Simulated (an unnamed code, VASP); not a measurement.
Al12O: VASP beside the unnamed code

The input INCAR:

```
SYSTEM = Al12O
  ALGO = Normal
  DIPOL = 0.5 0.5 0.300
  EDIFF = 1E-6
  ENCUT = 520
  GGA = PE
  IDIPOL = 3
  ISIF = 2
  ISMEAR = 0
  ISPIN = 2
  LASPH = .True.
  LCHARG = .True.
  LDIPOL = .True.
  LELF = .True.
  LORBIT = 11
  LREAL = .False.
  LVACPOTAV = .True.
  LVHAR = .True.
  LWAVE = .False.
  MAGMOM = 0 0 0 0 0 0 0 0 0 0 0 0 2
  NBANDS = 37
  NELM = 150
  PREC = Accurate
  SIGMA = 0.1
```

Contents of KPOINTS:

```
k-points
0
Gamma
  5 5 1
  0 0 0
```

The input POSCAR:

```
Al12O
1.0
    5.7143028096      0.0000000000      0.0000000000
    0.0000000000      5.7143028096      0.0000000000
    0.0000000000      0.0000000000     21.1750228481
Al O
12 1
Direct
    0.2500000000      0.2500000000      0.1889018033
    0.2500000000      0.7500000000      0.1889018033
    0.7500000000      0.2500000000      0.1889018033
    0.7500000000      0.7500000000      0.1889018033
    0.0000000000      0.0000000000      0.2873686073
    0.0000000000      0.5000000000      0.2873686073
    0.5000000000      0.0000000000      0.2873686073
    0.5000000000      0.5000000000      0.2873686073
    0.2500000000      0.2500000000      0.3860691394
    0.2500000000      0.7500000000      0.3860691394
    0.7500000000      0.2500000000      0.3860691394
    0.7500000000      0.7500000000      0.3860691394
    0.2500000000      0.2500000000      0.4545460431
```

Input for the unnamed code:

```yaml
crystal:
  lattice:
    - [5.7143028096, 0.0, 0.0]
    - [0.0, 5.7143028096, 0.0]
    - [0.0, 0.0, 21.1750228481]
  atoms:
    - { symbol: Al, position: [0.25, 0.25, 0.1889018033] }
    - { symbol: Al, position: [0.25, 0.75, 0.1889018033] }
    - { symbol: Al, position: [0.75, 0.25, 0.1889018033] }
    - { symbol: Al, position: [0.75, 0.75, 0.1889018033] }
    - { symbol: Al, position: [0.0, 0.0, 0.2873686073] }
    - { symbol: Al, position: [0.0, 0.5, 0.2873686073] }
    - { symbol: Al, position: [0.5, 0.0, 0.2873686073] }
    - { symbol: Al, position: [0.5, 0.5, 0.2873686073] }
    - { symbol: Al, position: [0.25, 0.25, 0.3860691394] }
    - { symbol: Al, position: [0.25, 0.75, 0.3860691394] }
    - { symbol: Al, position: [0.75, 0.25, 0.3860691394] }
    - { symbol: Al, position: [0.75, 0.75, 0.3860691394] }
    - { symbol: O, position: [0.25, 0.25, 0.4545460431], spin: 2.0 }
basis:
  ecutwfc: 420
kpoints:
  mp_grid: { grid: [5, 5, 1] }
hamiltonian:
  xc: pbe
scf:
  occupations: { method: gaussian, width: 0.1 }
output:
  forces: true
  eigenvalues: true
  populations: true
magnetization:
  spin_polarized: true
efield:
  axis: 3
  dipole_correction: true
  ramp_width: 0.04
```

Alike in both runs: task single point; functional PBE; k mesh 5 × 5 × 1; occupations gaussian, width 0.1 eV; collinear spin.

|  | VASP | unnamed code |
| --- | --- | --- |
| version | VASP 6.6.1 | unnamed code |
| potentials or method | VASP PAW PBE potentials, release 64 (Al, O) | scalar-relativistic, plane waves, PAW |
| plane-wave cutoff (eV) | 520 | 420 |
| valence electrons in the cell | 42 | 42 |

```csv
,VASP,unnamed code,unnamed code less VASP
gap on the k mesh at the Fermi level (eV),none,none,-
rms of the force components (eV/Å),2.818,2.779,-0.0394
net moment per atom (μB),0.00,0.00,0.000
"work function, face that differs most (eV)",6.17,6.16,-0.011
```

Atom by atom the forces differ by 0.039 eV/Å (rms over components). A gap of «none» marks a metal or a gap that the smearing closes. The unnamed code's warnings: seeded moment not kept.

Cost of the runs:

|  | VASP | unnamed code |
| --- | --- | --- |
| wall time | not given | 17 s |
| run on | 1 core | 4 threads |
| processor | Intel Xeon 6975P-C (Granite Rapids) | Arm Neoverse V1 |
| launch command | `mpirun -np 1 vasp_std > vasp.out` | `dft run input.yaml --threads 4 --pin off --max-ram 12288MiB --backend cpu --events-out ev --progress --plain --runs-dir out` |

Each time is that of a single run on a shared host, so it is rough. A run may also have computed things that aren't shown. The unnamed code was a development build.
